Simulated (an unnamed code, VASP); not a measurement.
**Two plane-wave programs on MoS2**

File INCAR:

```
PREC = Accurate ; ENCUT = 520
EDIFF = 1E-7 ; ISMEAR = 0
SIGMA = 0.05 ; LREAL = Auto
LASPH = True ; NELM = 100
ALGO = Normal ; ISIF = 2
LWAVE = False ; LCHARG = True
LDIPOL = True ; IDIPOL = 3
DIPOL = 0.5 0.5 0.500 ; GGA = PS
LVHAR = True ; LVACPOTAV = True
NBANDS = 136 ; KPAR = 4
```

Contents of KPOINTS:

```
Automatic mesh
0
Gamma
  9 9 1
```

Contents of POSCAR:

```
MoS2
1.0
    3.1414322221      0.0000000000      0.0000000000
   -1.5707161110      2.7205601086      0.0000000000
    0.0000000000      0.0000000000     68.4334702027
S Mo
18 9
Direct
    0.3333333333      0.6666666667      0.1095954944
    0.3333333333      0.6666666667      0.1551608103
    0.6666666667      0.3333333333      0.2015009563
    0.6666666667      0.3333333333      0.2470662722
    0.3333333333      0.6666666667      0.2934064182
    0.3333333333      0.6666666667      0.3389717342
    0.6666666667      0.3333333333      0.3853118801
    0.6666666667      0.3333333333      0.4308771961
    0.3333333333      0.6666666667      0.4772173420
    0.3333333333      0.6666666667      0.5227826580
    0.6666666667      0.3333333333      0.5691228039
    0.6666666667      0.3333333333      0.6146881199
    0.3333333333      0.6666666667      0.6610282658
    0.3333333333      0.6666666667      0.7065935818
    0.6666666667      0.3333333333      0.7529337278
    0.6666666667      0.3333333333      0.7984990437
    0.3333333333      0.6666666667      0.8448391897
    0.3333333333      0.6666666667      0.8904045056
    0.6666666667      0.3333333333      0.1323781524
    0.3333333333      0.6666666667      0.2242836143
    0.6666666667      0.3333333333      0.3161890762
    0.3333333333      0.6666666667      0.4080945381
    0.6666666667      0.3333333333      0.5000000000
    0.3333333333      0.6666666667      0.5919054619
    0.6666666667      0.3333333333      0.6838109238
    0.3333333333      0.6666666667      0.7757163857
    0.6666666667      0.3333333333      0.8676218476
```

Input for the unnamed code:

```yaml
crystal:
  lattice:
    - [3.1414322221, 0.0, 0.0]
    - [-1.570716111, 2.7205601086, 0.0]
    - [0.0, 0.0, 68.4334702027]
  atoms:
    - { symbol: S, position: [0.3333333333, 0.6666666667, 0.1095954944] }
    - { symbol: Mo, position: [0.6666666667, 0.3333333333, 0.1323781524] }
    - { symbol: S, position: [0.3333333333, 0.6666666667, 0.1551608103] }
    - { symbol: S, position: [0.6666666667, 0.3333333333, 0.2015009563] }
    - { symbol: Mo, position: [0.3333333333, 0.6666666667, 0.2242836143] }
    - { symbol: S, position: [0.6666666667, 0.3333333333, 0.2470662722] }
    - { symbol: S, position: [0.3333333333, 0.6666666667, 0.2934064182] }
    - { symbol: Mo, position: [0.6666666667, 0.3333333333, 0.3161890762] }
    - { symbol: S, position: [0.3333333333, 0.6666666667, 0.3389717342] }
    - { symbol: S, position: [0.6666666667, 0.3333333333, 0.3853118801] }
    - { symbol: Mo, position: [0.3333333333, 0.6666666667, 0.4080945381] }
    - { symbol: S, position: [0.6666666667, 0.3333333333, 0.4308771961] }
    - { symbol: S, position: [0.3333333333, 0.6666666667, 0.477217342] }
    - { symbol: Mo, position: [0.6666666667, 0.3333333333, 0.5] }
    - { symbol: S, position: [0.3333333333, 0.6666666667, 0.522782658] }
    - { symbol: S, position: [0.6666666667, 0.3333333333, 0.5691228039] }
    - { symbol: Mo, position: [0.3333333333, 0.6666666667, 0.5919054619] }
    - { symbol: S, position: [0.6666666667, 0.3333333333, 0.6146881199] }
    - { symbol: S, position: [0.3333333333, 0.6666666667, 0.6610282658] }
    - { symbol: Mo, position: [0.6666666667, 0.3333333333, 0.6838109238] }
    - { symbol: S, position: [0.3333333333, 0.6666666667, 0.7065935818] }
    - { symbol: S, position: [0.6666666667, 0.3333333333, 0.7529337278] }
    - { symbol: Mo, position: [0.3333333333, 0.6666666667, 0.7757163857] }
    - { symbol: S, position: [0.6666666667, 0.3333333333, 0.7984990437] }
    - { symbol: S, position: [0.3333333333, 0.6666666667, 0.8448391897] }
    - { symbol: Mo, position: [0.6666666667, 0.3333333333, 0.8676218476] }
    - { symbol: S, position: [0.3333333333, 0.6666666667, 0.8904045056] }
basis:
  ecutwfc: 420
kpoints:
  mp_grid: { grid: [9, 9, 1] }
hamiltonian:
  xc: pbesol
scf:
  occupations: { method: gaussian, width: 0.05 }
output:
  forces: true
  stress: true
  eigenvalues: true
  write_density: true
  write_potential: true
  elf: true
  volumetric_format: npy
efield:
  axis: 3
  dipole_correction: true
  ramp_width: 0.04
```

Alike in both runs: task single point; functional PBEsol; k mesh 9 × 9 × 1; occupations gaussian, width 0.05 eV; no spin polarisation.

|  | VASP | unnamed code |
| --- | --- | --- |
| version | VASP 6.6.1 | unnamed code |
| potentials or method | VASP PAW PBE potentials, release 64 (S, Mo_sv) | scalar-relativistic, plane waves, PAW |
| plane-wave cutoff (eV) | 520 | 420 |
| valence electrons in the cell | 234 | 234 |

VASP gave:

```
gap on the k mesh at the Fermi level (eV) : 1.10
least direct gap on the mesh (eV)         : 1.75
rms of the force components (eV/Å)        : 0.005
```

Problem. What did the unnamed code give for the same quantities?

Solution. gap on the k mesh at the Fermi level (eV): 1.09; least direct gap on the mesh (eV): 1.74; rms of the force components (eV/Å): 0.005.

VASP's potentials were made for PBE, not for PBEsol.

Cost of the runs:

- unnamed code: 122 s of wall time on 2 threads of an AMD EPYC 7R43 (Zen 3), started by `dft run input.yaml --threads 2 --pin off --max-ram 5120MiB --backend cpu --events-out ev --progress --plain --runs-dir out`.

Each run was timed once on a host shared with other jobs, which can slow it. A time includes anything else that the run computed. The unnamed code was a development build.
